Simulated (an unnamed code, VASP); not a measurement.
Two plane-wave programs on HfN

```
CELL_PARAMETERS angstrom
3.48371 0.00000 0.00000
-1.74186 3.01698 0.00000
0.00000 0.00000 5.66506
ATOMIC_POSITIONS crystal
Hf 0.33333 0.66667 0.99903
Hf 0.66667 0.33333 0.49903
N 0.33333 0.66667 0.37410
N 0.66667 0.33333 0.87410
```

Alike in both runs: functional PBE; k mesh 18 × 18 × 8; occupations gaussian, width 0.1 eV; no spin polarisation.

The unnamed code relaxed the structure, and its values are those at the end. VASP's run is a single point on that final structure, the one shown.

|  | VASP | unnamed code |
| --- | --- | --- |
| version | VASP 6.6.1 | unnamed code |
| potentials or method | VASP PAW PBE potentials, release 64 (Hf_pv, N) | scalar-relativistic, plane waves, PAW |
| plane-wave cutoff (eV) | 520 | 420 |
| valence electrons in the cell | 30 | 62 |

VASP gave:

```
gap on the k mesh at the Fermi level (eV) : none
pressure (GPa)                            : -1.0
rms of the force components (eV/Å)        : 0.005
```

Task: What did the unnamed code give for the same quantities?

Result: gap on the k mesh at the Fermi level (eV): none; pressure (GPa): 0.0; rms of the force components (eV/Å): 0.003.

A gap of «none» marks a metal or a gap that the smearing closes. VASP's potentials hold 30 valence electrons a cell and the unnamed code's 62, so a difference there can come from the potentials and not from the codes.

Neither program's run includes spin-orbit coupling.

Time and hardware:

- unnamed code: 165 s of wall time on 1 thread of an Arm Neoverse V1, started by `dft run input.yaml --threads 1 --pin off --max-ram 2048MiB --backend cpu --events-out ev --progress --plain --runs-dir out`.

Each time is that of a single run on a host shared with other jobs, which can slow it. The unnamed code's time covers its whole relaxation, of 4 steps. The unnamed code was a development build.
